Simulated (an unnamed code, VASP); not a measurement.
# One calculation of Nb, two programs

```
CELL_PARAMETERS angstrom
0.00000 2.37413 1.67851
2.37413 0.00000 1.67851
2.37413 2.37413 0.00000
ATOMIC_POSITIONS crystal
Nb 0.00000 0.00000 0.00000
```

Alike in both runs: task single point; functional PBEsol; k mesh 22 × 22 × 22; occupations gaussian, width 0.15 eV; no spin polarisation.

|  | VASP | unnamed code |
| --- | --- | --- |
| version | VASP 6.6.1 | unnamed code |
| potentials or method | VASP PAW PBE potentials, release 64 (Nb_sv) | scalar-relativistic, plane waves, PAW |
| plane-wave cutoff (eV) | 520 | 420 |
| valence electrons in the cell | 13 | 13 |

VASP gave:

* gap on the k mesh at the Fermi level (eV): none
* pressure (GPa): -12.4

**Question.** Estimate the unnamed code's values.

**Answer.** gap on the k mesh at the Fermi level (eV): none; pressure (GPa): -12.2.

VASP's potentials were made for PBE, not for PBEsol. A gap of «none» marks a metal or a gap that the smearing closes.

Time and hardware:

- unnamed code: 9.4 s of wall time on 1 thread of an Arm Neoverse V1, started by `dft run input.yaml --threads 1 --pin off --max-ram 2560MiB --backend cpu --events-out ev --progress --plain --runs-dir out`.

Each time is that of a single run on a host shared with other jobs, which can slow it. A run may also have computed things that aren't shown. The unnamed code was a development build. These times show the scale of the cost.
